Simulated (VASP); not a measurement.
The system is GaP.

```
Ga P
1.0
     0.00000    2.72000    2.72000
     2.72000    0.00000    2.72000
     2.72000    2.72000    0.00000
Ga P
1 1
Direct
  0.00000 0.00000 0.00000
  0.25000 0.25000 0.25000
```

| Property | Result |
| --- | --- |
| Program | VASP 6.6.1 |
| Task | relaxation of cell and atoms |
| Functional | LDA |
| Potentials or basis | VASP PAW LDA potentials, release 64 (Ga_d, P) |
| Cutoff | 500 eV |
| k mesh | 10 × 10 × 10 |
| Occupations | gaussian, width 0.02 eV |
| Spin | no spin polarisation |

At the start: pressure -2.2 GPa; volume 20.12 Å³/atom.

Task: Where does the relaxation end?

Result: Over 6 steps the energy falls by 3.6 meV/atom and the volume is 19.61 Å³/atom (-2.5 %); space group F-43m (No. 216, to 0.1 Å) before and after.

The path:
| step | energy change (eV) | largest force (eV/Å) | pressure (GPa) | volume (Å³) |
| --- | --- | --- | --- | --- |
| 1 | 0.0000 | 0.0000 | -2.18 | 40.25 |
| 2 | -0.0049 | 0.0000 | 1.31 | 38.67 |
| 3 | -0.0072 | 0.0000 | -0.05 | 39.22 |
| 4 | -0.0071 | 0.0000 | 0.05 | 39.20 |
| 5 | -0.0071 | 0.0000 | -0.03 | 39.24 |
| 6 | -0.0072 | 0.0000 | 0.01 | 39.22 |

Final structure:
```cif
data_structure
_symmetry_space_group_name_H-M 'P 1'
_symmetry_Int_Tables_number 1
_cell_length_a 3.8138
_cell_length_b 3.8138
_cell_length_c 3.8138
_cell_angle_alpha 60.000
_cell_angle_beta 60.000
_cell_angle_gamma 60.000
_cell_volume 39.22
loop_
_atom_site_label
_atom_site_type_symbol
_atom_site_fract_x
_atom_site_fract_y
_atom_site_fract_z
_atom_site_occupancy
Ga1 Ga 0.00000 0.00000 0.00000 1
P1 P 0.25000 0.25000 0.25000 1
```

The LDA cell relaxation behind this (2 atoms in its input) took 93 s (wall time) on one MPI rank of Intel Xeon 8481C. Command: `mpirun -np 1 vasp_std > vasp.out`. The host was shared with other jobs, which can slow a run.
